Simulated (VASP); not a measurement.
# HBr (I4/mmm) in VASP: further runs

Runs on HBr. Level: PBEsol. Tasks: single point.

Everything below comes from runs of VASP 6.6.1. Logs are shortened: lines on timing, memory, paths and dates and some standing lists are left out, and cuts for length are marked.

## 1. The cell of the first run

Symmetry: I4/mmm, No. 139, tetragonal system. Conventional cell: a = 5.283 Å, b = 5.283 Å, c = 3.344 Å, α = 90.00°, β = 90.00°, γ = 90.00°. Within 2.2 Å of H (site symmetry 4/mmm) lie 2 Br at 1.67 Å. Within 2.2 Å of Br (site symmetry 4/mmm) lie 2 H at 1.67 Å.

## 2. Single point, PBEsol

Contents of INCAR:

```
ALGO = Normal
EDIFF = 1E-6
ENCUT = 520
GGA = PS
ISIF = 2
ISMEAR = 0
LASPH = T
LCHARG = F
LREAL = F
LWAVE = F
NBANDS = 16
NELM = 100
PREC = Accurate
SIGMA = 0.02
```

Contents of KPOINTS:

```
k-points
0
Gamma
  6 6 8
```

Contents of POSCAR:

```
HBr
1.0
    5.2825354471      0.0000000000      0.0000000000
    0.0000000000      5.2825354471      0.0000000000
    0.0000000000      0.0000000000      3.3443383765
H Br
2 2
Direct
    0.0000000000      0.0000000000      0.0000000000
    0.5000000000      0.5000000000      0.5000000000
    0.0000000000      0.0000000000      0.5000000000
    0.5000000000      0.5000000000      0.0000000000
```

Potentials or basis: VASP PAW PBE potentials, release 64 (H, Br).

The run is started by

```sh
cat potpaw_PBE.64/H/POTCAR potpaw_PBE.64/Br/POTCAR > POTCAR
mpirun -np 1 vasp_std > vasp.out
```

OUTCAR:

```text
EDIFF = 1E-6
   ENCUT = 520
   GGA = PS
   ISIF = 2
   ISMEAR = 0
   LASPH = T
   LREAL = F
   NELM = 100
   PREC = Accurate

 ion  position               nearest neighbor table
   1  0.000  0.000  0.000-   3 1.67   3 1.67
   2  0.500  0.500  0.500-   4 1.67   4 1.67
   3  0.000  0.000  0.500-   1 1.67   1 1.67
   4  0.500  0.500  0.000-   2 1.67   2 1.67

  LATTYP: Found a simple tetragonal cell.
 ALAT       =     5.2825354471
 C/A-ratio  =     0.6330934094

  Lattice vectors:

 A1 = (   5.2825354471,   0.0000000000,   0.0000000000)
 A2 = (   0.0000000000,   5.2825354471,   0.0000000000)
 A3 = (   0.0000000000,   0.0000000000,   3.3443383765)

Analysis of symmetry for initial positions (statically):
=====================================================================
 Subroutine PRICEL returns following result:

  LATTYP: Found a body centered tetragonal cell.
 ALAT       =     5.2825354471
 C/A-ratio  =     0.6330934094

  Lattice vectors:

 A1 = (   2.6412677235,  -2.6412677235,  -1.6721691882)
 A2 = (  -2.6412677235,   2.6412677235,  -1.6721691883)
 A3 = (   2.6412677235,   2.6412677235,   1.6721691883)

   2 primitive cells build up your supercell.

 Routine SETGRP: Setting up the symmetry group for a
 simple tetragonal supercell.

 Subroutine GETGRP returns: Found 16 space group operations
 (whereof 16 operations were pure point group operations)
 out of a pool of 16 trial point group operations.

The static configuration has the point symmetry D_4h.

Analysis of symmetry for dynamics (positions and initial velocities):
=====================================================================
 Subroutine PRICEL returns following result:

  LATTYP: Found a body centered tetragonal cell.
 ALAT       =     5.2825354471
 C/A-ratio  =     0.6330934094

  Lattice vectors:

 A1 = (   2.6412677235,  -2.6412677235,  -1.6721691882)
 A2 = (  -2.6412677235,   2.6412677235,  -1.6721691883)
 A3 = (   2.6412677235,   2.6412677235,   1.6721691883)

   2 primitive cells build up your supercell.

 Routine SETGRP: Setting up the symmetry group for a
 simple tetragonal supercell.

 Subroutine GETGRP returns: Found 16 space group operations
 (whereof 16 operations were pure point group operations)
 out of a pool of 16 trial point group operations.

The dynamic configuration has the point symmetry D_4h.

 Subroutine INISYM returns: Found 16 space group operations
 (whereof 16 operations are pure point group operations),
 and found     2 'primitive' translations

----------------------------------------------------------------------------------------

                                     Primitive cell

  volume of cell :      46.6622

  direct lattice vectors                    reciprocal lattice vectors
     2.641267724 -2.641267724 -1.672169188     0.189303036  0.000000000 -0.299012805
    -2.641267724  2.641267724 -1.672169188     0.000000000  0.189303036 -0.299012805
     2.641267724  2.641267724  1.672169188     0.189303036  0.189303036  0.000000000

  length of vectors
     4.092522470  4.092522470  4.092522470     0.353898711  0.353898711  0.267714921

  position of ions in fractional coordinates (direct lattice)
     0.000000000  0.000000000  0.000000000
     0.500000000  0.500000000  0.000000000

  ion indices of the primitive-cell ions
   primitive index   ion index
                 1           1
                 2           3

----------------------------------------------------------------------------------------

 KPOINTS: k-points

Automatic generation of k-mesh.
 Grid dimensions read from file:
 generate k-points for:    6    6    8

 Generating k-lattice:

  Cartesian coordinates                     Fractional coordinates (reciprocal lattice)
     0.031550506  0.000000000  0.000000000     0.166666667  0.000000000  0.000000000
     0.000000000  0.031550506  0.000000000     0.000000000  0.166666667  0.000000000
     0.000000000  0.000000000  0.037376601     0.000000000  0.000000000  0.125000000

  Length of vectors
     0.031550506  0.031550506  0.037376601

  Shift w.r.t. Gamma in fractional coordinates (k-lattice)
     0.000000000  0.000000000  0.000000000

 Subroutine IBZKPT returns following result:
 ===========================================

 Found     50 irreducible k-points:

 Following reciprocal coordinates:
            Coordinates               Weight
  0.000000  0.000000  0.000000      1.000000
  0.166667  0.000000  0.000000      4.000000
  0.333333  0.000000  0.000000      4.000000
  0.500000  0.000000  0.000000      2.000000
  0.166667  0.166667  0.000000      4.000000
  0.333333  0.166667  0.000000      8.000000
[... 16 lines left out ...]
  0.333333  0.000000  0.250000      8.000000
  0.500000  0.000000  0.250000      4.000000
 [... further k-points ...]
   k-points           NKPTS =     50   k-points in BZ     NKDIM =     50   number of bands    NBANDS=     16
   number of dos      NEDOS =    301   number of ions     NIONS =      4
   total plane-waves  NPLWV =  44800
   dimension x,y,z NGX =    40 NGY =   40 NGZ =   28
   dimension x,y,z NGXF=    80 NGYF=   80 NGZF=   56
   ions per type =               2   2
   NGX,Y,Z   is equivalent  to a cutoff of  12.59, 12.59, 13.92 a.u.
   NGXF,Y,Z  is equivalent  to a cutoff of  25.18, 25.18, 27.84 a.u.
 SYSTEM =  unknown system
   PREC   = accura    normal or accurate (medium, high low for compatibility)
   ISTART =      0    job   : 0-new  1-cont  2-samecut
   ICHARG =      2    charge: 1-file 2-atom 10-const
   ISPIN  =      1    spin polarized calculation?
   LNONCOLLINEAR =      F non collinear calculations
   LSORBIT =      F    spin-orbit coupling
   LASPH  =      T    aspherical Exc in radial PAW
   ENCUT  =  520.0 eV  38.22 Ry    6.18 a.u.   9.82  9.82  6.22*2*pi/ulx,y,z
   NELM   =    100;   NELMIN=  2; NELMDL= -5     # of ELM steps
   EDIFF  = 0.1E-05   stopping-criterion for ELM
   LREAL  =      F    real-space projection
   EDIFFG = 0.1E-04   stopping-criterion for IOM
   NSW    =      0    number of steps for IOM
   IBRION =     -1    ionic relax: 0-MD 1-quasi-New 2-CG
   NFREE  =      0    steps in history (QN), initial steepest desc. (CG)
   ISIF   =      2    stress and relaxation
   ISYM   =      2    0-nonsym 1-usesym 2-fastsym
   POTIM  = 0.5000    time-step for ionic-motion
   TEBEG  =    0.0;   TEEND  =   0.0 temperature during run
   PSTRESS=    0.0 pullay stress
   NELECT =      16.0000    total number of electrons
   NUPDOWN=      -1.0000    fix difference up-down
   EMIN   =  10.00;   EMAX   =-10.00  energy-range for DOS
   EFERMI =   0.00;   METHOD = LEGACY
   ISMEAR =     0;   SIGMA  =   0.02  broadening in eV -4-tet -1-fermi 0-gaus
   EFERMI_NEDOS =   21; number of points for ismear=-14 and -15
   IALGO  =     38    algorithm
   IMIX   =      4    mixing-type and parameters
     AMIX     =   0.40;   BMIX     =  1.00
     AMIX_MAG =   1.60;   BMIX_MAG =  1.00
  volume/ion in A,a.u.               =      23.33       157.45
  Fermi-wavevector in a.u.,A,eV,Ry     =   0.909459  1.718628 11.253593  0.827116
  Thomas-Fermi vector in A             =   2.033506
   LORBIT       =      0    0 simple, 1 ext, 2 COOP (PROOUT), +10 PAW based schemes
   GGA     = PS    functional components
   LHFCALC =     F    Hartree Fock is set to
   AEXX    =    0.0000 exact exchange contribution
   IVDW    =     0    specifies the selected vdW correction
   LEPSILON=     F    determine dielectric tensor
   LRPA    =     F    only Hartree local field effects (RPA)
 non-spin polarized calculation
 Gauss-broadening in eV      SIGMA  =   0.02
  energy-cutoff  :      520.00
  volume of cell :       93.32
 maximum number of plane-waves:      2532
 NGX is ok and might be reduce to    40

 number of electron      15.9999997 magnetization

 Free energy of the ion-electron system (eV)
  ---------------------------------------------------
  ext. energy  EPLUGINS =         0.00000000
  ---------------------------------------------------
  free energy    TOTEN  =       -10.09424002 eV

  energy without entropy =      -10.09424002  energy(sigma->0) =      -10.09424002

 E-fermi :  -2.1686     XC(G=0):  -7.1787

 val. band max:       -2.3121899644   @ k =   0.5000   0.5000   0.2500
 cond. band min:      -1.0285889466   @ k =   0.0000   0.0000   0.0000
 fundamental gap:      1.2836010177
 Fermi energy:        -2.1686134283

 k-point     1 :       0.0000    0.0000    0.0000
  band No.  band energies     occupation
      1     -16.7017      2.00000
      2     -16.4007      2.00000
      3      -3.9144      2.00000
      4      -3.9144      2.00000
      5      -2.9634      2.00000
      6      -2.6987      2.00000
[... 8 lines left out ...]
     15      11.1963      0.00000
     16      12.5522      0.00000

 k-point     2 :       0.1667    0.0000    0.0000
  band No.  band energies     occupation
      1     -16.6814      2.00000
      2     -16.4206      2.00000
      3      -3.8783      2.00000
      4      -3.8403      2.00000
      5      -2.9454      2.00000
      6      -2.7612      2.00000
[... 8 lines left out ...]
     15      10.7687      0.00000
     16      11.9701      0.00000

 k-point     3 :       0.3333    0.0000    0.0000
  band No.  band energies     occupation
      1     -16.6260      2.00000
      2     -16.4753      2.00000
      3      -3.7498      2.00000
      4      -3.6298      2.00000
      5      -3.1319      2.00000
      6      -2.9773      2.00000
[... 8 lines left out ...]
     15       9.8633      0.00000
     16      10.3706      0.00000
[... 362 lines left out ...]
 k-point    23 :       0.3333    0.0000    0.2500
  band No.  band energies     occupation
      1     -16.0839      2.00000
      2     -15.9544      2.00000
      3      -7.2380      2.00000
      4      -7.1102      2.00000
      5      -3.3087      2.00000
      6      -3.2128      2.00000
[... 8 lines left out ...]
     15       8.3346      0.00000
     16       8.7232      0.00000

 k-point    24 :       0.5000    0.0000    0.2500
  band No.  band energies     occupation
      1     -16.0187      2.00000
      2     -16.0187      2.00000
      3      -7.1756      2.00000
      4      -7.1756      2.00000
      5      -3.1007      2.00000
      6      -3.1007      2.00000
[... 8 lines left out ...]
     15       9.2637      0.00000
     16       9.2637      0.00000

 [... further k-points ...]

------------------------ aborting loop because EDIFF is reached ----------------------------------------

  FORCE on cell =-STRESS in cart. coord.  units (eV):
  Direction    XX          YY          ZZ          XY          YZ          ZX
  --------------------------------------------------------------------------------------
  -------------------------------------------------------------------------------------
  Total        0.0695051      0.0695051      0.0182402      0.0000000      0.0000000      0.0000000
  in kB        1.1932528      1.1932528      0.3131450      0.0000000      0.0000000      0.0000000
  external PRESSURE =       0.8998835 kB  Pullay stress =       0.0000000 kB

 VOLUME and BASIS-vectors are now :
 -----------------------------------------------------------------------------
  energy-cutoff  :      520.00
  volume of cell :       93.32
      direct lattice vectors                 reciprocal lattice vectors
     5.282535447  0.000000000  0.000000000     0.189303036  0.000000000  0.000000000
     0.000000000  5.282535447  0.000000000     0.000000000  0.189303036  0.000000000
     0.000000000  0.000000000  3.344338377     0.000000000  0.000000000  0.299012805

 POSITION                                       TOTAL-FORCE (eV/Angst)
 -----------------------------------------------------------------------------------
      0.00000      0.00000      0.00000         0.000000     -0.000000     -0.000000
      2.64127      2.64127      1.67217         0.000000      0.000000     -0.000000
      0.00000      0.00000      1.67217         0.000000     -0.000000     -0.000000
      2.64127      2.64127      0.00000        -0.000000      0.000000      0.000000
 -----------------------------------------------------------------------------------
    total drift:                                0.000000     -0.000000     -0.000000

  FREE ENERGIE OF THE ION-ELECTRON SYSTEM (eV)
  ---------------------------------------------------
  free  energy   TOTEN  =       -10.0942400221 eV

  energy  without entropy=      -10.0942400221  energy(sigma->0) =      -10.09424002
```

Run time: 24 s. Hardware: 1 thread of Intel Xeon 6975P-C (Granite Rapids), shared host; peak memory 0.23 GiB.

What came out:

| Item | Value |
| --- | --- |
| Free energy | -10.0942 eV |
| Pressure | 0.1 GPa |
| Band gap on the k mesh | 1.28 eV |

Caveat: the PAW data sets were made with another functional, which shifts forces and pressure a little.

(Part 1 of 2 ends here.)
